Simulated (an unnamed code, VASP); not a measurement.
# Two plane-wave programs on SnO2

```
Sn O
1.0
     0.00000    4.42896    4.42896
     4.42896    0.00000    4.42896
     4.42896    4.42896    0.00000
Sn O
4 8
Direct
  0.24422 0.08526 0.50578
  0.62500 0.12500 0.12500
  0.12500 0.62500 0.12500
  0.12500 0.12500 0.12500
  0.89073 0.89073 0.89073
  0.89073 0.32781 0.89073
  0.89073 0.89073 0.32781
  0.32781 0.89073 0.89073
  0.92219 0.35927 0.35927
  0.35927 0.35927 0.92219
  0.35927 0.92219 0.35927
  0.35927 0.35927 0.35927
```

Alike in both runs: task single point; functional LDA; k mesh 6 × 6 × 6; occupations gaussian, width 0.05 eV; no spin polarisation.

|  | VASP | unnamed code |
| --- | --- | --- |
| version | VASP 6.6.1 | unnamed code |
| potentials or method | VASP PAW LDA potentials, release 64 (Sn_d, O) | scalar-relativistic, plane waves, PAW |
| plane-wave cutoff (eV) | 520 | 420 |
| valence electrons in the cell | 104 | 104 |

|  | VASP | unnamed code | unnamed code less VASP |
| --- | --- | --- | --- |
| gap on the k mesh at the Fermi level (eV) | 0.07 | 0.14 | +0.067 |
| least direct gap on the mesh (eV) | 0.07 | 0.14 | +0.063 |
| pressure (GPa) | 26.6 | 26.7 | +0.03 |
| traceless stress, the component that is largest in VASP (GPa) | 34.27 | 36.67 | +2.399 |
| rms of the force components (eV/Å) | 11.922 | 12.525 | +0.6035 |

The unnamed code warns that its potentials were made for another functional, while VASP's fit it. LDA's correlation is that of Perdew and Zunger in VASP and of Perdew and Wang (1992) in the unnamed code. Atom by atom the forces differ by 0.664 eV/Å (rms over components).

Run times:

- unnamed code: 44 s of wall time on 4 threads of an AMD EPYC 7R43 (Zen 3), started by `dft run input.yaml --threads 4 --pin off --max-ram 8192MiB --backend cpu --events-out ev --progress --plain --runs-dir out`.

Each run was timed once on a shared host, so it is rough. A time includes anything else that the run computed. The unnamed code was a development build. These times show the scale of the cost.
